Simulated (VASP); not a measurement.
Input of a VASP 6.6.1 run:

Contents of INCAR:

```
SYSTEM = Sr4Er
PREC = Accurate
ENCUT = 500
EDIFF = 1E-7
ISMEAR = 0
SIGMA = 0.1
LREAL = .False.
LASPH = .True.
NELM = 200
ALGO = Normal
ISIF = 3
LWAVE = .False.
LCHARG = .False.
GGA = PE
IBRION = 2
NSW = 100
EDIFFG = -0.01
GGA_COMPAT = .False.
NELMIN = 4
LMAXMIX = 6
```

KPOINTS

```
Automatic mesh
0
Gamma
  6 6 6
  0 0 0
```

File POSCAR:

```
Sr4Er
1.0
    6.3991186827      0.0000000000      0.0000000000
    0.0000000000      6.3991186827      0.0000000000
    0.0000000000      0.0000000000      6.3991186827
Sr Er
4 1
Direct
    0.5000000000      0.5000000000      0.5000000000
    0.0000000000      0.5000000000      0.5000000000
    0.5000000000      0.0000000000      0.5000000000
    0.5000000000      0.5000000000      0.0000000000
    0.0000000000      0.0000000000      0.0000000000
```

Potentials or basis: VASP PAW PBE potentials, release 64 (Sr_sv, Er_3), 4f in core.

Run with:

```console
$ cat potpaw_PBE.64/Sr_sv/POTCAR potpaw_PBE.64/Er_3/POTCAR > POTCAR
$ mpirun -np 1 vasp_std > vasp.out
```

Task: Predict the relaxed volume.

Result: 52.50 Å³/atom.

Task: Estimate the space group after relaxing (to 0.1 Å).

Result: Pm-3m (No. 221).

Task: Predict the relaxed cell.

Result: a = 6.403 Å, b = 6.403 Å, c = 6.403 Å, α = 90.00°, β = 90.00°, γ = 90.00°.

Task: Estimate the band gap on the k mesh.

Result: Zero (an odd number of electrons rules out a gap without spin polarisation).

Final structure:
```
Sr Er
1.0
     6.40274    0.00000    0.00000
     0.00000    6.40274    0.00000
     0.00000    0.00000    6.40274
Sr Er
4 1
Direct
  0.50000 0.50000 0.50000
  0.00000 0.50000 0.50000
  0.50000 0.00000 0.50000
  0.50000 0.50000 0.00000
  0.00000 0.00000 0.00000
```

Caveat: spin-orbit coupling is left out, which moves the levels of the heavy elements; the 4f electrons are frozen in the core, so they carry no moment and show no levels. Spin polarisation is off, so any magnetic state and its effect on volume and gap are missing.

The PBE cell relaxation behind this (5 atoms in its input) needed 5.7 min (wall time) on one MPI rank of AMD EPYC 7R13 (Zen 3). The host was shared with other jobs.
